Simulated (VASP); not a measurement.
## Na16H (a cell with a defect): single point with PBE

Na16H (a cell with a defect):

```xyz
17
Lattice="8.4600 0.0000 0.0000 0.0000 8.4600 0.0000 0.0000 0.0000 8.4600" Properties=species:S:1:pos:R:3 pbc="T T T"
Na   -0.0005   -0.0033   -0.0962
Na    4.1550   -0.0025    0.0737
Na   -0.0580    4.2287   -0.0838
Na    0.0530   -0.0027    4.3000
Na    2.0402    2.2005    2.0880
Na    4.3216    4.2290    0.0613
Na    4.0951   -0.0020    4.1240
Na    6.3829    2.0652    2.1523
Na   -0.0091    4.2289    4.3211
Na    2.0402    6.2563    2.0880
Na    2.2304    2.1572    6.3544
Na    4.2724    4.2292    4.1752
Na    6.3832    6.3923    2.1525
Na    6.3041    1.9863    6.3261
Na    2.2310    6.3000    6.3547
Na    6.3060    6.4744    6.3272
H     7.1290   -0.0006    6.6078
```

```
Program                : VASP 6.6.1
Task                   : single point
Functional             : PBE
Potentials or basis    : VASP PAW PBE potentials, release 64 (Na_pv, H)
Cutoff                 : 520 eV
k mesh                 : 2 × 2 × 2
Occupations            : gaussian, width 0.15 eV
Spin                   : no spin polarisation
Dipole correction      : no
Further INCAR settings : LREAL = Auto; ALGO = Normal; EDIFF = 1e-06; NBANDS = 70
```

```yaml
Pressure: -0.1 GPa
Largest_force: 0.164 eV/Å
Band_gap_on_the_k_mesh: zero (an odd number of electrons rules out a gap without spin polarisation)
```

Forces in eV/Å, atoms in the order of the input:
```
Na   0.024  0.001  0.037
Na   0.000  0.001 -0.004
Na   0.000  0.000  0.000
Na  -0.065  0.001  0.101
Na   0.000  0.003  0.002
Na   0.001  0.000  0.001
Na  -0.002  0.000  0.001
Na   0.000 -0.002  0.006
Na   0.000  0.000 -0.001
Na   0.000 -0.003  0.002
Na   0.007  0.000  0.000
Na   0.001  0.000  0.000
Na   0.000  0.002  0.006
Na  -0.032  0.088 -0.008
Na   0.006  0.000  0.000
Na  -0.035 -0.094 -0.009
H    0.094  0.003 -0.134
```

Stress tensor (GPa, compression positive):
```
-0.12  0.00  0.07
 0.00 -0.02  0.00
 0.07  0.00 -0.16
```

Levels at points of the mesh, in eV from the Fermi level:
```tsv
k point	band 54	band 55	band 56	band 57	band 58	band 59
(0.00, 0.00, 0.00)	-0.99	-0.96	-0.16	0.85	0.87	0.87
(0.50, 0.00, 0.00)	-0.47	-0.47	-0.46	-0.46	-0.44	0.50
(0.00, 0.50, 0.00)	-0.48	-0.47	-0.46	-0.46	-0.44	0.54
(0.00, 0.00, 0.50)	-0.47	-0.47	-0.47	-0.45	-0.45	0.52
(0.50, 0.50, 0.00)	0.03	0.04	0.04	0.04	0.05	0.06
(0.00, 0.50, 0.50)	0.04	0.04	0.05	0.05	0.05	0.05
(0.50, 0.00, 0.50)	0.03	0.03	0.04	0.04	0.05	0.05
(0.50, 0.50, 0.50)	-1.51	-1.50	-1.49	0.16	2.28	2.29
```

It took 8.5 min on 1 thread of Intel(R) Xeon(R) Platinum 8488C (Sapphire Rapids) (shared host), peak memory 0.64 GiB.

Caveat: the k points lie up to 0.37 Å⁻¹ apart, too coarse for converged energies and pressures of a metal.
